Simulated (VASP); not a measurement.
# ZnSe in VASP: notebook

ZnSe is run at these levels: PBE+D3(BJ); tasks: single point.

Program: VASP 6.6.1. These are calculated values, not measurements. Logs are shortened: lines on timing, memory, paths and dates and some standing lists are left out, and cuts for length are marked.

### Step 1. The cell of the first run

The cell holds a slab with vacuum, 2 atoms: a = 3.876 Å, b = 3.876 Å, c = 28.000 Å, α = 90.00°, β = 90.00°, γ = 120.00°.

### Step 2. Single point, PBE+D3(BJ)

The input, INCAR:

```
PREC = Accurate
ENCUT = 400
EDIFF = 1E-6
ISMEAR = 0
SIGMA = 0.02
LREAL = False
LASPH = True
NELM = 120
ALGO = Normal
ISIF = 2
LWAVE = False
LCHARG = False
LDIPOL = True
IDIPOL = 3
DIPOL = 0.5 0.5 0.500
GGA = PE
IVDW = 12
NBANDS = 16
GGA_COMPAT = False
NELMDL = -8
```

The input, KPOINTS:

```
Automatic mesh
0
Gamma
  9 9 1
```

The input, POSCAR:

```
ZnSe
1.0
    3.8760000000      0.0000000000      0.0000000000
   -1.9380000000      3.3567144651      0.0000000000
    0.0000000000      0.0000000000     28.0000000000
Zn Se
1 1
Direct
    0.3333333333      0.6666666667      0.5076607143
    0.6666666667      0.3333333333      0.4923392857
```

Potentials or basis: VASP PAW PBE potentials, release 64 (Zn, Se).

On the command line:

```bash
> cat potpaw_PBE.64/Zn/POTCAR potpaw_PBE.64/Se/POTCAR > POTCAR
> mpirun -np 1 vasp_std > vasp.out
```

OUTCAR:

```text
PREC = Accurate
   ENCUT = 400
   EDIFF = 1E-6
   ISMEAR = 0
   LREAL = False
   LASPH = True
   NELM = 120
   ISIF = 2
   GGA = PE
   IVDW = 12
   NELMDL = -8
 IVDW          = 12

 ion  position               nearest neighbor table
   1  0.333  0.667  0.508-   2 2.28   2 2.28   2 2.28
   2  0.667  0.333  0.492-   1 2.28   1 2.28   1 2.28

  LATTYP: Found a hexagonal cell.
 ALAT       =     3.8760000000
 C/A-ratio  =     7.2239422085

  Lattice vectors:

 A1 = (   3.8760000000,   0.0000000000,   0.0000000000)
 A2 = (  -1.9380000000,   3.3567144651,   0.0000000000)
 A3 = (   0.0000000000,   0.0000000000,  28.0000000000)

Analysis of symmetry for initial positions (statically):
=====================================================================
 Subroutine PRICEL returns:
 Original cell was already a primitive cell.

 Routine SETGRP: Setting up the symmetry group for a
 hexagonal supercell.

 Subroutine GETGRP returns: Found  6 space group operations
 (whereof  6 operations were pure point group operations)
 out of a pool of 24 trial point group operations.

The static configuration has the point symmetry C_3v.

Analysis of symmetry for dynamics (positions and initial velocities):
=====================================================================
 Subroutine PRICEL returns:
 Original cell was already a primitive cell.

 Routine SETGRP: Setting up the symmetry group for a
 hexagonal supercell.

 Subroutine GETGRP returns: Found  6 space group operations
 (whereof  6 operations were pure point group operations)
 out of a pool of 24 trial point group operations.

The dynamic configuration has the point symmetry C_3v.

 Subroutine INISYM returns: Found  6 space group operations
 (whereof  6 operations are pure point group operations),
 and found     1 'primitive' translations

----------------------------------------------------------------------------------------

                                     Primitive cell

  volume of cell :     364.2975

  direct lattice vectors                    reciprocal lattice vectors
     3.876000000  0.000000000  0.000000000     0.257997936  0.148955178  0.000000000
    -1.938000000  3.356714465  0.000000000     0.000000000  0.297910356  0.000000000
     0.000000000  0.000000000 28.000000000     0.000000000  0.000000000  0.035714286

  length of vectors
     3.876000000  3.876000000 28.000000000     0.297910356  0.297910356  0.035714286

  position of ions in fractional coordinates (direct lattice)
     0.333333333  0.666666667  0.507660714
     0.666666667  0.333333333  0.492339286

  ion indices of the primitive-cell ions
   primitive index   ion index
                 1           1
                 2           2

----------------------------------------------------------------------------------------

 KPOINTS: Automatic mesh

Automatic generation of k-mesh.
 Grid dimensions read from file:
 generate k-points for:    9    9    1

 Generating k-lattice:

  Cartesian coordinates                     Fractional coordinates (reciprocal lattice)
     0.028666437  0.016550575  0.000000000     0.111111111 -0.000000000  0.000000000
     0.000000000  0.033101151  0.000000000     0.000000000  0.111111111  0.000000000
     0.000000000  0.000000000  0.035714286     0.000000000  0.000000000  1.000000000

  Length of vectors
     0.033101151  0.033101151  0.035714286

  Shift w.r.t. Gamma in fractional coordinates (k-lattice)
     0.000000000  0.000000000  0.000000000

 Subroutine IBZKPT returns following result:
 ===========================================

 Found     12 irreducible k-points:

 Following reciprocal coordinates:
            Coordinates               Weight
  0.000000  0.000000  0.000000      1.000000
  0.111111  0.000000  0.000000      6.000000
  0.222222  0.000000  0.000000      6.000000
  0.333333  0.000000  0.000000      6.000000
  0.444444  0.000000  0.000000      6.000000
  0.111111  0.111111  0.000000      6.000000
  0.222222  0.111111  0.000000     12.000000
  0.333333  0.111111  0.000000     12.000000
  0.444444  0.111111  0.000000      6.000000
  0.222222  0.222222  0.000000      6.000000
  0.333333  0.222222  0.000000     12.000000
  0.333333  0.333333  0.000000      2.000000
   k-points           NKPTS =     12   k-points in BZ     NKDIM =     12   number of bands    NBANDS=     16
   number of dos      NEDOS =    301   number of ions     NIONS =      2
   total plane-waves  NPLWV = 150528
   dimension x,y,z NGX =    28 NGY =   28 NGZ =  192
   dimension x,y,z NGXF=    56 NGYF=   56 NGZF=  384
   ions per type =               1   1
   NGX,Y,Z   is equivalent  to a cutoff of  12.01, 12.01, 11.40 a.u.
   NGXF,Y,Z  is equivalent  to a cutoff of  24.02, 24.02, 22.80 a.u.
 SYSTEM =  unknown system
   PREC   = accura    normal or accurate (medium, high low for compatibility)
   ISTART =      0    job   : 0-new  1-cont  2-samecut
   ICHARG =      2    charge: 1-file 2-atom 10-const
   ISPIN  =      1    spin polarized calculation?
   LNONCOLLINEAR =      F non collinear calculations
   LSORBIT =      F    spin-orbit coupling
   LASPH  =      T    aspherical Exc in radial PAW
   ENCUT  =  400.0 eV  29.40 Ry    5.42 a.u.   6.32  6.32 45.66*2*pi/ulx,y,z
   NELM   =    120;   NELMIN=  2; NELMDL= -8     # of ELM steps
   EDIFF  = 0.1E-05   stopping-criterion for ELM
   LREAL  =      F    real-space projection
   EDIFFG = 0.1E-04   stopping-criterion for IOM
   NSW    =      0    number of steps for IOM
   IBRION =     -1    ionic relax: 0-MD 1-quasi-New 2-CG
   NFREE  =      0    steps in history (QN), initial steepest desc. (CG)
   ISIF   =      2    stress and relaxation
   ISYM   =      2    0-nonsym 1-usesym 2-fastsym
   POTIM  = 0.5000    time-step for ionic-motion
   TEBEG  =    0.0;   TEEND  =   0.0 temperature during run
   PSTRESS=    0.0 pullay stress
   NELECT =      18.0000    total number of electrons
   NUPDOWN=      -1.0000    fix difference up-down
   EMIN   =  10.00;   EMAX   =-10.00  energy-range for DOS
   EFERMI =   0.00;   METHOD = LEGACY
   ISMEAR =     0;   SIGMA  =   0.02  broadening in eV -4-tet -1-fermi 0-gaus
   EFERMI_NEDOS =   21; number of points for ismear=-14 and -15
   IALGO  =     38    algorithm
   IMIX   =      4    mixing-type and parameters
     AMIX     =   0.40;   BMIX     =  1.00
     AMIX_MAG =   1.60;   BMIX_MAG =  1.00
  volume/ion in A,a.u.               =     182.15      1229.20
  Fermi-wavevector in a.u.,A,eV,Ry     =   0.600731  1.135218  4.910045  0.360878
  Thomas-Fermi vector in A             =   1.652700
   LORBIT       =      0    0 simple, 1 ext, 2 COOP (PROOUT), +10 PAW based schemes
   GGA     = PE    functional components
   LHFCALC =     F    Hartree Fock is set to
   AEXX    =    0.0000 exact exchange contribution
   IVDW    =    12    specifies the selected vdW correction
   LEPSILON=     F    determine dielectric tensor
   LRPA    =     F    only Hartree local field effects (RPA)
 non-spin polarized calculation
 Gauss-broadening in eV      SIGMA  =   0.02
  energy-cutoff  :      400.00
  volume of cell :      364.30
 maximum number of plane-waves:      6645
 NGX is ok and might be reduce to    28
   NGX = 13   NGY = 13   NGZ = 91

 dipolmoment           0.000000      0.000000      0.000003 electrons x Angstroem

 number of electron      18.0000016 magnetization

 dipolmoment           0.000000      0.000000     -0.066540 electrons x Angstroem

 Free energy of the ion-electron system (eV)
  ---------------------------------------------------
  ext. energy  EPLUGINS =         0.00000000
  ---------------------------------------------------
  free energy    TOTEN  =        -5.36864927 eV

  energy without entropy =       -5.36864927  energy(sigma->0) =       -5.36864927

 E-fermi :  -4.4245     XC(G=0):  -1.5593

 val. band max:       -4.5530997229   @ k =   0.0000   0.0000   0.0000
 cond. band min:      -2.2235414743   @ k =   0.0000   0.0000   0.0000
 fundamental gap:      2.3295582486
 Fermi energy:        -4.4245046831

 k-point     1 :       0.0000    0.0000    0.0000
  band No.  band energies     occupation
      1     -17.5327      2.00000
      2     -11.3834      2.00000
      3     -11.3834      2.00000
      4     -10.8274      2.00000
      5     -10.8274      2.00000
      6     -10.7923      2.00000
[... 8 lines left out ...]
     15       1.5694      0.00000
     16       2.1807      0.00000

 k-point     2 :       0.1111    0.0000    0.0000
  band No.  band energies     occupation
      1     -17.4546      2.00000
      2     -11.3842      2.00000
      3     -11.3523      2.00000
      4     -10.8569      2.00000
      5     -10.8286      2.00000
      6     -10.7686      2.00000
[... 8 lines left out ...]
     15       1.7243      0.00000
     16       1.9526      0.00000

 k-point     3 :       0.2222    0.0000    0.0000
  band No.  band energies     occupation
      1     -17.2452      2.00000
      2     -11.3680      2.00000
      3     -11.2707      2.00000
      4     -10.9010      2.00000
      5     -10.8302      2.00000
      6     -10.7344      2.00000
[... 8 lines left out ...]
     15       2.1483      0.00000
     16       2.3512      0.00000

 k-point     4 :       0.3333    0.0000    0.0000
  band No.  band energies     occupation
      1     -16.9829      2.00000
      2     -11.2981      2.00000
      3     -11.1727      2.00000
      4     -10.9310      2.00000
      5     -10.8285      2.00000
      6     -10.6955      2.00000
[... 8 lines left out ...]
     15       2.9250      0.00000
     16       3.0298      0.00000

 k-point     5 :       0.4444    0.0000    0.0000
  band No.  band energies     occupation
      1     -16.7946      2.00000
      2     -11.2009      2.00000
      3     -11.1072      2.00000
      4     -10.9213      2.00000
      5     -10.8229      2.00000
      6     -10.6389      2.00000
[... 8 lines left out ...]
     15       3.6259      0.00000
     16       4.0639      0.00000

 k-point     6 :       0.1111    0.1111    0.0000
  band No.  band energies     occupation
      1     -17.3105      2.00000
      2     -11.3771      2.00000
      3     -11.2946      2.00000
      4     -10.8892      2.00000
      5     -10.8308      2.00000
      6     -10.7435      2.00000
[... 8 lines left out ...]
     15       1.7922      0.00000
     16       2.0624      0.00000

 k-point     7 :       0.2222    0.1111    0.0000
  band No.  band energies     occupation
      1     -17.0726      2.00000
      2     -11.3327      2.00000
      3     -11.2002      2.00000
      4     -10.9244      2.00000
      5     -10.8323      2.00000
      6     -10.7079      2.00000
[... 8 lines left out ...]
     15       2.5474      0.00000
     16       2.6971      0.00000

 k-point     8 :       0.3333    0.1111    0.0000
  band No.  band energies     occupation
      1     -16.8425      2.00000
      2     -11.2343      2.00000
      3     -11.1147      2.00000
      4     -10.9357      2.00000
      5     -10.8314      2.00000
      6     -10.6499      2.00000
[... 8 lines left out ...]
     15       3.3942      0.00000
     16       3.6630      0.00000

 k-point     9 :       0.4444    0.1111    0.0000
  band No.  band energies     occupation
      1     -16.7451      2.00000
      2     -11.1717      2.00000
      3     -11.0851      2.00000
      4     -10.9201      2.00000
      5     -10.8343      2.00000
      6     -10.5858      2.00000
[... 8 lines left out ...]
     15       3.9550      0.00000
     16       3.9906      0.00000

 k-point    10 :       0.2222    0.2222    0.0000
  band No.  band energies     occupation
      1     -16.8624      2.00000
      2     -11.2503      2.00000
      3     -11.1120      2.00000
      4     -10.9433      2.00000
      5     -10.8370      2.00000
      6     -10.6491      2.00000
[... 8 lines left out ...]
     15       2.8843      0.00000
     16       3.3187      0.00000

 k-point    11 :       0.3333    0.2222    0.0000
  band No.  band energies     occupation
      1     -16.7161      2.00000
      2     -11.1517      2.00000
      3     -11.0638      2.00000
      4     -10.9413      2.00000
      5     -10.8544      2.00000
      6     -10.5344      2.00000
[... 8 lines left out ...]
     15       3.9103      0.00000
     16       4.1064      0.00000

 k-point    12 :       0.3333    0.3333    0.0000
  band No.  band energies     occupation
      1     -16.6655      2.00000
      2     -11.0971      2.00000
      3     -11.0554      2.00000
      4     -10.9428      2.00000
      5     -10.8794      2.00000
      6     -10.4516      2.00000
[... 8 lines left out ...]
     15       4.5034      0.00000
     16       4.8825      0.00000

------------------------ aborting loop because EDIFF is reached ----------------------------------------

 vacuum level on the upper side and lower side of the slab       (xc-potential included)        -0.460         0.446

 Edisp (eV)   -0.30364

 E8    (eV) :    -0.1366

  FORCE on cell =-STRESS in cart. coord.  units (eV):
  Direction    XX          YY          ZZ          XY          YZ          ZX
  --------------------------------------------------------------------------------------
  -------------------------------------------------------------------------------------
  Total       3.25280     3.25280     0.03129    -0.00000     0.00000    -0.00000
  in kB      14.30578    14.30578     0.13760    -0.00000     0.00000    -0.00000
  external pressure =        9.58 kB  Pullay stress =        0.00 kB

 VOLUME and BASIS-vectors are now :
 -----------------------------------------------------------------------------
  energy-cutoff  :      400.00
  volume of cell :      364.30
      direct lattice vectors                 reciprocal lattice vectors
     3.876000000  0.000000000  0.000000000     0.257997936  0.148955178  0.000000000
    -1.938000000  3.356714465  0.000000000     0.000000000  0.297910356  0.000000000
     0.000000000  0.000000000 28.000000000     0.000000000  0.000000000  0.035714286

 POSITION                                       TOTAL-FORCE (eV/Angst)
 -----------------------------------------------------------------------------------
     -0.00000      2.23781     14.21450        -0.000000     -0.000000      0.227805
      1.93800      1.11890     13.78550         0.000000      0.000000     -0.227805
 -----------------------------------------------------------------------------------
    total drift:                               -0.000002      0.000002      0.000023

  FREE ENERGIE OF THE ION-ELECTRON SYSTEM (eV)
  ---------------------------------------------------
  free  energy   TOTEN  =        -5.6722892391 eV

  energy  without entropy=       -5.6722892391  energy(sigma->0) =       -5.67228924

 vacuum level on the upper side and lower side of the slab         0.377         1.303
```

Run time: 3 min. Hardware: 1 thread of Intel Xeon (Emerald Rapids), shared host; peak memory 0.38 GiB.

Results:

```yaml
Free_energy: -5.6723 eV
Largest_force: 0.228 eV/Å
Band_gap_on_the_k_mesh: 2.33 eV
Dispersion_energy_per_atom: -0.152 eV
```

Forces in eV/Å, atoms in the order of the input:
```
Zn   0.000  0.000  0.228
Se   0.000  0.000 -0.228
```

### Step 3. Single point, PBE+D3(BJ)

This run uses another cell than the first one.

The input, INCAR:

```
SYSTEM = ZnSe
ALGO = Normal
DIPOL = 0.5 0.5 0.500
EDIFF = 1E-6
ENCUT = 400
GGA = PE
GGA_COMPAT = .False.
IDIPOL = 3
ISIF = 2
ISMEAR = 0
IVDW = 12
LASPH = .True.
LCHARG = .True.
LDIPOL = .True.
LELF = .True.
LREAL = .False.
LVACPOTAV = .True.
LVHAR = .True.
LWAVE = .False.
NBANDS = 16
NELM = 120
NELMDL = -8
PREC = Accurate
SIGMA = 0.02
```

The input, KPOINTS:

```
k-points
0
Gamma
  9 9 1
  0 0 0
```

The input, POSCAR:

```
ZnSe
1.0
    3.8110000000      0.0000000000      0.0000000000
   -1.9055000000      3.3004228138      0.0000000000
    0.0000000000      0.0000000000     28.0000000000
Zn Se
1 1
Direct
    0.3333333333      0.6666666667      0.5025535714
    0.6666666667      0.3333333333      0.4974464286
```

Potentials or basis: VASP PAW PBE potentials, release 64 (Zn, Se).

On the command line:

```bash
> cat potpaw_PBE.64/Zn/POTCAR potpaw_PBE.64/Se/POTCAR > POTCAR
> mpirun -np 1 vasp_std > vasp.out
```

Run time: 77 s. Hardware: 1 thread of Intel Xeon (Emerald Rapids), shared host; peak memory 0.37 GiB.

The run converged. Its results:

```
Free energy                : -5.4201 eV
Largest force              : 0.261 eV/Å
Band gap on the k mesh     : 2.58 eV
Dispersion energy per atom : -0.158 eV
```

Forces on the atoms (eV/Å):
```
Zn   0.000  0.000  0.261
Se   0.000  0.000 -0.261
```

Levels at points of the mesh, in eV from the valence-band top:
```tsv
k point	band 6	band 7	band 8	band 9	band 10	band 11	band 12	band 13
(0.00, 0.00, 0.00)	-6.31	-2.40	0.00	0.00	2.58	4.77	5.24	5.46
```

### Step 4. Single point, PBE+D3(BJ)

This run uses another cell than the first one.

The input, INCAR:

```
SYSTEM = ZnSe
ALGO = Normal
DIPOL = 0.5 0.5 0.500
EDIFF = 1E-6
ENCUT = 400
GGA = PE
GGA_COMPAT = .FALSE.
IDIPOL = 3
ISIF = 2
ISMEAR = 0
IVDW = 12
LASPH = .TRUE.
LCHARG = .FALSE.
LDIPOL = .TRUE.
LREAL = .FALSE.
LWAVE = .FALSE.
NBANDS = 16
NELM = 120
NELMDL = -8
PREC = Accurate
SIGMA = 0.02
```

The input, KPOINTS:

```
k-points
0
G
  9 9 1
  0 0 0
```

The input, POSCAR:

```
ZnSe
1.0
    4.1370000000      0.0000000000      0.0000000000
   -2.0685000000      3.5827470954      0.0000000000
    0.0000000000      0.0000000000     28.0000000000
Zn Se
1 1
Direct
    0.3333333333      0.6666666667      0.5178571429
    0.6666666667      0.3333333333      0.4821428571
```

On the command line:

```bash
> cat potpaw_PBE.64/Zn/POTCAR potpaw_PBE.64/Se/POTCAR > POTCAR
> mpirun -np 1 vasp_std > vasp.out
```

It took 94 s on 1 thread of Intel Xeon (Emerald Rapids), shared host; peak memory 0.41 GiB.

It converged, with:

```yaml
Free_energy: -5.2463 eV
Largest_force: 1.768 eV/Å
Band_gap_on_the_k_mesh: 1.43 eV
Dispersion_energy_per_atom: -0.128 eV
```

Forces on the atoms (eV/Å):
```
Zn   0.000  0.000 -1.768
Se   0.000  0.000  1.768
```

Levels at points of the mesh, in eV from the valence-band top:
| k point | band 5 | band 6 | band 7 | band 8 | band 9 | band 10 | band 11 | band 12 | band 13 | band 14 |
| --- | --- | --- | --- | --- | --- | --- | --- | --- | --- | --- |
| (0.00, 0.00, 0.00) | -6.04 | -6.04 | -2.52 | 0.00 | 0.00 | 1.43 | 3.34 | 4.27 | 4.85 | 5.72 |

(Continued in part 2 of 2.)
